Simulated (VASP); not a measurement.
# AgCl in VASP: notebook

The runs below take AgCl through single point, with PBE.

All numbers are computed with VASP 6.6.1; they aren't measurements. Logs are shortened: lines on timing, memory, paths and dates and some standing lists are left out, and cuts for length are marked.

## Step 1: The cell of the first run

The cell holds a wire or tube with vacuum around it, 2 atoms: a = 11.300 Å, b = 9.300 Å, c = 2.676 Å, α = 90.00°, β = 90.00°, γ = 90.00°.

## Step 2: Single point, PBE, collinear spin

The input, INCAR:

```
PREC     = Accurate       # precision mode
ENCUT    = 520            # plane-wave cutoff, eV
EDIFF    = 1E-6           # SCF threshold, eV
ISMEAR   = 0              # smearing method
SIGMA    = 0.05           # smearing width, eV
LREAL    = F              # projectors in reciprocal space
LASPH    = T              # aspherical terms in the spheres
NELM     = 150            # most SCF steps
ALGO     = Normal         # electronic algorithm
ISIF     = 2              # what is computed and relaxed
LWAVE    = F              # write WAVECAR
LCHARG   = F              # write CHGCAR
ISPIN    = 2              # spin polarisation
MAGMOM   = 0.5 0.5        # initial moments
LORBIT   = 11             # projections on sites
LMAXMIX  = 4              # l up to which the mixer works
GGA      = PE             # functional
NBANDS   = 20             # bands
```

The input, KPOINTS:

```
regular mesh
0
Gamma
  1 1 24
```

The input, POSCAR:

```
AgCl
1.0
   11.3000000000      0.0000000000      0.0000000000
    0.0000000000      9.3000000000      0.0000000000
    0.0000000000      0.0000000000      2.6762962248
Ag Cl
1 1
Direct
    0.3994545583      0.5000000000      0.0000000000
    0.6005454417      0.5000000000      0.5000000000
```

Potentials or basis: VASP PAW PBE potentials, release 64 (Ag, Cl).

Run with:

```
> cat potpaw_PBE.64/Ag/POTCAR potpaw_PBE.64/Cl/POTCAR > POTCAR
> mpirun -np 1 vasp_std > vasp.out
```

OUTCAR:

```text
PREC = Accurate
   ENCUT = 520
   EDIFF = 1E-6
   ISMEAR = 0
   LREAL = F
   LASPH = T
   NELM = 150
   ISIF = 2
   ISPIN = 2
   LORBIT = 11
   GGA = PE

 ion  position               nearest neighbor table
   1  0.399  0.500  0.000-   2 2.64   2 2.64
   2  0.601  0.500  0.500-   1 2.64   1 2.64

  LATTYP: Found a simple orthorhombic cell.
 ALAT       =     2.6762962248
 B/A-ratio  =     3.4749516566
 C/A-ratio  =     4.2222530882

  Lattice vectors:

 A1 = (   0.0000000000,   0.0000000000,  -2.6762962248)
 A2 = (   0.0000000000,   9.3000000000,   0.0000000000)
 A3 = (  11.3000000000,   0.0000000000,   0.0000000000)

Analysis of symmetry for initial positions (statically):
=====================================================================
 Subroutine PRICEL returns:
 Original cell was already a primitive cell.

 Routine SETGRP: Setting up the symmetry group for a
 simple orthorhombic supercell.

 Subroutine GETGRP returns: Found  4 space group operations
 (whereof  4 operations were pure point group operations)
 out of a pool of  8 trial point group operations.

The static configuration has the point symmetry C_2v.

Analysis of symmetry for dynamics (positions and initial velocities):
=====================================================================
 Subroutine PRICEL returns:
 Original cell was already a primitive cell.

 Routine SETGRP: Setting up the symmetry group for a
 simple orthorhombic supercell.

 Subroutine GETGRP returns: Found  4 space group operations
 (whereof  4 operations were pure point group operations)
 out of a pool of  8 trial point group operations.

The dynamic configuration has the point symmetry C_2v.

Analysis of structural, dynamic, and magnetic symmetry:
=====================================================================
 Subroutine PRICEL returns:
 Original cell was already a primitive cell.

 Routine SETGRP: Setting up the symmetry group for a
 simple orthorhombic supercell.

 Subroutine GETGRP returns: Found  4 space group operations
 (whereof  4 operations were pure point group operations)
 out of a pool of  8 trial point group operations.

The overall configuration has the point symmetry C_2v.

 Subroutine INISYM returns: Found  4 space group operations
 (whereof  4 operations are pure point group operations),
 and found     1 'primitive' translations

----------------------------------------------------------------------------------------

                                     Primitive cell

  volume of cell :     281.2520

  direct lattice vectors                    reciprocal lattice vectors
    11.300000000  0.000000000  0.000000000     0.088495575  0.000000000  0.000000000
     0.000000000  9.300000000  0.000000000     0.000000000  0.107526882  0.000000000
     0.000000000  0.000000000  2.676296225     0.000000000  0.000000000  0.373650716

  length of vectors
    11.300000000  9.300000000  2.676296225     0.088495575  0.107526882  0.373650716

  position of ions in fractional coordinates (direct lattice)
     0.399454558  0.500000000  0.000000000
     0.600545442  0.500000000  0.500000000

  ion indices of the primitive-cell ions
   primitive index   ion index
                 1           1
                 2           2

----------------------------------------------------------------------------------------

 KPOINTS: regular mesh

Automatic generation of k-mesh.
 Grid dimensions read from file:
 generate k-points for:    1    1   24

 Generating k-lattice:

  Cartesian coordinates                     Fractional coordinates (reciprocal lattice)
     0.088495575  0.000000000  0.000000000     1.000000000  0.000000000  0.000000000
     0.000000000  0.107526882  0.000000000     0.000000000  1.000000000  0.000000000
     0.000000000  0.000000000  0.015568780     0.000000000  0.000000000  0.041666667

  Length of vectors
     0.088495575  0.107526882  0.015568780

  Shift w.r.t. Gamma in fractional coordinates (k-lattice)
     0.000000000  0.000000000  0.000000000

 Subroutine IBZKPT returns following result:
 ===========================================

 Found     13 irreducible k-points:

 Following reciprocal coordinates:
            Coordinates               Weight
  0.000000  0.000000  0.000000      1.000000
  0.000000  0.000000  0.041667      2.000000
  0.000000  0.000000  0.083333      2.000000
  0.000000  0.000000  0.125000      2.000000
  0.000000  0.000000  0.166667      2.000000
  0.000000  0.000000  0.208333      2.000000
  0.000000  0.000000  0.250000      2.000000
  0.000000  0.000000  0.291667      2.000000
  0.000000  0.000000  0.333333      2.000000
  0.000000  0.000000  0.375000      2.000000
  0.000000  0.000000  0.416667      2.000000
  0.000000  0.000000  0.458333      2.000000
  0.000000  0.000000  0.500000      1.000000
   k-points           NKPTS =     13   k-points in BZ     NKDIM =     13   number of bands    NBANDS=     20
   number of dos      NEDOS =    301   number of ions     NIONS =      2
   total plane-waves  NPLWV = 117600
   dimension x,y,z NGX =    84 NGY =   70 NGZ =   20
   dimension x,y,z NGXF=   168 NGYF=  140 NGZF=   40
   ions per type =               1   1
   NGX,Y,Z   is equivalent  to a cutoff of  12.36, 12.51, 12.42 a.u.
   NGXF,Y,Z  is equivalent  to a cutoff of  24.72, 25.03, 24.85 a.u.
 SYSTEM =  unknown system
   PREC   = accura    normal or accurate (medium, high low for compatibility)
   ISTART =      0    job   : 0-new  1-cont  2-samecut
   ICHARG =      2    charge: 1-file 2-atom 10-const
   ISPIN  =      2    spin polarized calculation?
   LNONCOLLINEAR =      F non collinear calculations
   LSORBIT =      F    spin-orbit coupling
   LASPH  =      T    aspherical Exc in radial PAW
   ENCUT  =  520.0 eV  38.22 Ry    6.18 a.u.  21.01 17.29  4.98*2*pi/ulx,y,z
   NELM   =    150;   NELMIN=  2; NELMDL= -5     # of ELM steps
   EDIFF  = 0.1E-05   stopping-criterion for ELM
   LREAL  =      F    real-space projection
   EDIFFG = 0.1E-04   stopping-criterion for IOM
   NSW    =      0    number of steps for IOM
   IBRION =     -1    ionic relax: 0-MD 1-quasi-New 2-CG
   NFREE  =      0    steps in history (QN), initial steepest desc. (CG)
   ISIF   =      2    stress and relaxation
   ISYM   =      2    0-nonsym 1-usesym 2-fastsym
   POTIM  = 0.5000    time-step for ionic-motion
   TEBEG  =    0.0;   TEEND  =   0.0 temperature during run
   PSTRESS=    0.0 pullay stress
   NELECT =      18.0000    total number of electrons
   NUPDOWN=      -1.0000    fix difference up-down
   EMIN   =  10.00;   EMAX   =-10.00  energy-range for DOS
   EFERMI =   0.00;   METHOD = LEGACY
   ISMEAR =     0;   SIGMA  =   0.05  broadening in eV -4-tet -1-fermi 0-gaus
   EFERMI_NEDOS =   21; number of points for ismear=-14 and -15
   IALGO  =     38    algorithm
   IMIX   =      4    mixing-type and parameters
     AMIX     =   0.40;   BMIX     =  1.00
     AMIX_MAG =   1.60;   BMIX_MAG =  1.00
  volume/ion in A,a.u.               =     140.63       948.99
  Fermi-wavevector in a.u.,A,eV,Ry     =   0.654838  1.237464  5.834351  0.428813
  Thomas-Fermi vector in A             =   1.725523
   LORBIT       =     11    0 simple, 1 ext, 2 COOP (PROOUT), +10 PAW based schemes
   GGA     = PE    functional components
   LHFCALC =     F    Hartree Fock is set to
   AEXX    =    0.0000 exact exchange contribution
   IVDW    =     0    specifies the selected vdW correction
   LEPSILON=     F    determine dielectric tensor
   LRPA    =     F    only Hartree local field effects (RPA)
 spin polarized calculation
 Gauss-broadening in eV      SIGMA  =   0.05
  energy-cutoff  :      520.00
  volume of cell :      281.25
 maximum number of plane-waves:      7626
   NGX = 43   NGY = 35   NGZ =  9

 number of electron      17.9999990 magnetization       0.0000327

 number of electron      17.9999990 magnetization      -0.0000057

 Free energy of the ion-electron system (eV)
  ---------------------------------------------------
  ext. energy  EPLUGINS =         0.00000000
  ---------------------------------------------------
  free energy    TOTEN  =        -3.69655895 eV

  energy without entropy =       -3.69653825  energy(sigma->0) =       -3.69654860

 E-fermi :  -3.8613     XC(G=0):  -2.5789

 val. band max:       -3.9777576733   @ k =   0.0000   0.0000   0.0833
 cond. band min:      -3.7448539942   @ k =   0.0000   0.0000   0.1250
 fundamental gap:      0.2329036791
 Fermi energy:        -3.8613057889

 spin component 1

 k-point     1 :       0.0000    0.0000    0.0000
  band No.  band energies     occupation
      1     -19.4218      1.00000
      2      -9.3315      1.00000
      3      -8.2886      1.00000
      4      -7.8178      1.00000
      5      -6.9597      1.00000
      6      -6.6879      1.00000
[... 12 lines left out ...]
     19       4.4623      0.00000
     20       4.8052      0.00000
[... 254 lines left out ...]
 k-point    13 :       0.0000    0.0000    0.5000
  band No.  band energies     occupation
      1     -17.7376      1.00000
      2      -9.6398      1.00000
      3      -8.6911      1.00000
      4      -8.1518      1.00000
      5      -7.0641      1.00000
      6      -6.8706      1.00000
[... 12 lines left out ...]
     19       6.8111      0.00000
     20       6.8502      0.00000
 Fermi energy:        -3.8613057889

 spin component 2

 k-point     1 :       0.0000    0.0000    0.0000
  band No.  band energies     occupation
      1     -19.4218      1.00000
      2      -9.3315      1.00000
      3      -8.2886      1.00000
      4      -7.8178      1.00000
      5      -6.9597      1.00000
      6      -6.6879      1.00000
[... 12 lines left out ...]
     19       4.4607      0.00000
     20       4.8041      0.00000
[... 254 lines left out ...]
 k-point    13 :       0.0000    0.0000    0.5000
  band No.  band energies     occupation
      1     -17.7376      1.00000
      2      -9.6398      1.00000
      3      -8.6911      1.00000
      4      -8.1518      1.00000
      5      -7.0641      1.00000
      6      -6.8706      1.00000
[... 12 lines left out ...]
     19       6.8109      0.00000
     20       6.8461      0.00000

------------------------ aborting loop because EDIFF is reached ----------------------------------------

  FORCE on cell =-STRESS in cart. coord.  units (eV):
  Direction    XX          YY          ZZ          XY          YZ          ZX
  --------------------------------------------------------------------------------------
  -------------------------------------------------------------------------------------
  Total       -0.6486334     -0.0196129      1.8657274      0.0000000      0.0000000      0.0000000
  in kB       -3.6949988     -0.1117264     10.6282853      0.0000000      0.0000000      0.0000000
  external PRESSURE =       2.2738534 kB  Pullay stress =       0.0000000 kB

 VOLUME and BASIS-vectors are now :
 -----------------------------------------------------------------------------
  energy-cutoff  :      520.00
  volume of cell :      281.25
      direct lattice vectors                 reciprocal lattice vectors
    11.300000000  0.000000000  0.000000000     0.088495575  0.000000000  0.000000000
     0.000000000  9.300000000  0.000000000     0.000000000  0.107526882  0.000000000
     0.000000000  0.000000000  2.676296225     0.000000000  0.000000000  0.373650716

 POSITION                                       TOTAL-FORCE (eV/Angst)
 -----------------------------------------------------------------------------------
      4.51384      4.65000      0.00000         0.264653      0.000000      0.000000
      6.78616      4.65000      1.33815        -0.264653      0.000000      0.000000
 -----------------------------------------------------------------------------------
    total drift:                                0.000307     -0.000000      0.000001

  FREE ENERGIE OF THE ION-ELECTRON SYSTEM (eV)
  ---------------------------------------------------
  free  energy   TOTEN  =        -3.6965589513 eV

  energy  without entropy=       -3.6965382462  energy(sigma->0) =       -3.69654860

 total charge

# of ion       s       p       d       tot
------------------------------------------
    1        0.342   0.142   9.277   9.761
    2        1.629   3.371   0.000   5.000
--------------------------------------------------
tot          1.971   3.513   9.277  14.761

 magnetization (x)

# of ion       s       p       d       tot
------------------------------------------
    1        0.000  -0.000   0.000   0.000
    2       -0.000   0.000   0.000  -0.000
--------------------------------------------------
tot          0.000  -0.000   0.000   0.000
```

Run time: 2.9 min. Hardware: 1 thread of Oxide Virtual Turin-like, shared host; peak memory 0.42 GiB.

What came out:

| Item | Value |
| --- | --- |
| Free energy | -3.6966 eV |
| Largest force | 0.265 eV/Å |
| Band gap on the k mesh | 0.23 eV (least direct gap 0.39 eV) |
| Net moment | 0.00 μB per cell |
| Valence electrons inside the program's atomic spheres | Ag 9.76; Cl 5.00 |

Forces in eV/Å, atoms in the order of the input:
```
Ag   0.265  0.000  0.000
Cl  -0.265  0.000  0.000
```

Levels at points of the mesh, in eV from the valence-band top:
Spin up:
```
           k point  band 7  band 8  band 9  band 10  band 11  band 12
(0.00, 0.00, 0.00)   -2.53   -2.52   -0.15     1.03     3.30     4.80
(0.00, 0.00, 0.50)   -2.14   -1.48   -1.45     4.53     5.29     7.36
```
Spin down:
```
           k point  band 6  band 7  band 8  band 9  band 10  band 11  band 12  band 13
(0.00, 0.00, 0.00)   -2.71   -2.53   -2.52   -0.15     1.03     3.30     4.80     4.94
(0.00, 0.00, 0.50)   -2.89   -2.14   -1.48   -1.45     4.53     5.29     7.36     7.75
```

Caveat: semilocal functionals underestimate gaps, and a narrow one can read as zero.

(Part 1 of 2 ends here.)
